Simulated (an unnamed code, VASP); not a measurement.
**Two plane-wave programs on VClO**

```
V Cl O
1.0
     3.30000    0.00000    0.00000
     0.00000    3.78000    0.00000
     0.00000    0.00000    7.91000
V Cl O
2 2 2
Direct
  0.00000 0.50000 0.11480
  0.50000 0.00000 0.88520
  0.50000 0.50000 0.32790
  0.00000 0.00000 0.67210
  0.50000 0.50000 0.95420
  0.00000 0.00000 0.04580
```

Alike in both runs: task single point; functional r2SCAN; k mesh 6 × 5 × 3; occupations gaussian, width 0.05 eV; collinear spin; Hubbard terms V d U = 2.0 eV.

|  | VASP | unnamed code |
| --- | --- | --- |
| version | VASP 6.6.1 | unnamed code |
| potentials or method | VASP PAW PBE potentials, release 64 (V_sv, Cl, O) | scalar-relativistic, plane waves, PAW |
| plane-wave cutoff (eV) | 520 | 500 |
| valence electrons in the cell | 52 | 52 |

VASP gave:

* gap on the k mesh at the Fermi level (eV): 1.61
* least direct gap on the mesh (eV): 1.62
* pressure (GPa): 4.2
* traceless stress, the component that is largest in VASP (GPa): 0.60
* rms of the force components (eV/Å): 0.128
* net moment per atom (μB): 0.67
* size of the moment on the site where the two differ most (μB): 1.90

**Question.** Estimate the unnamed code's values.

**Answer.** gap on the k mesh at the Fermi level (eV): 1.67; least direct gap on the mesh (eV): 1.68; pressure (GPa): 2.9; traceless stress, the component that is largest in VASP (GPa): 0.93; rms of the force components (eV/Å): 0.100; net moment per atom (μB): 0.67; size of the moment on the site where the two differ most (μB): 1.55.

VASP's potentials were made for PBE, not for r2SCAN. Site moments also hang on the region over which each program counts them. The programs project onto different local orbitals, so the same U acts differently, and such runs can settle in different states. Atom by atom the forces differ by 0.052 eV/Å (rms over components). The unnamed code's warnings: stability check not made.

How long it took:

- unnamed code: 7.7 s of wall time on 8 threads of an Arm Neoverse V2, started by `dft run input.yaml --threads 8 --pin off --max-ram 12288MiB --backend cpu --events-out ev --progress --plain --runs-dir out`.

Each time is that of a single run on a host shared with other jobs, which can slow it. A run may also have computed things that aren't shown. The unnamed code was a development build. These times show the scale of the cost.
